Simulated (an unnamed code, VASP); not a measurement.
Two plane-wave programs on Zn2GeS3

```
Zn Ge S
1.0
     3.85350    0.00000    0.00000
    -1.92675    3.33723    0.00000
     0.00000    0.00000   10.58086
Zn Ge S
2 1 3
Direct
  0.66667 0.33333 0.35237
  0.33333 0.66667 0.64843
  0.00000 0.00000 0.99974
  0.00000 0.00000 0.28465
  0.66667 0.33333 0.58413
  0.33333 0.66667 0.88067
```

Alike in both runs: task relaxation of cell and atoms; functional LDA; k mesh 9 × 9 × 4; occupations gaussian, width 0.02 eV; no spin polarisation.

|  | VASP | unnamed code |
| --- | --- | --- |
| version | VASP 6.6.1 | unnamed code |
| potentials or method | VASP PAW LDA potentials, release 64 (Zn, Ge_d, S) | scalar-relativistic, plane waves, PAW |
| plane-wave cutoff (eV) | 600 | 420 |
| valence electrons in the cell | 56 | 56 |

The unnamed code gave:

```
gap on the k mesh at the Fermi level, each at its own relaxed structure (eV)  : 0.70
relaxed volume (Å³/atom)                                                      : 20.83
relaxed length of the cell vector where the two differ most in proportion (Å) : 10.306
```

Which values does VASP return?

gap on the k mesh at the Fermi level, each at its own relaxed structure (eV): 0.70; relaxed volume (Å³/atom): 20.88; relaxed length of the cell vector where the two differ most in proportion (Å): 10.314.

LDA's correlation is that of Perdew and Zunger in VASP and of Perdew and Wang (1992) in the unnamed code.
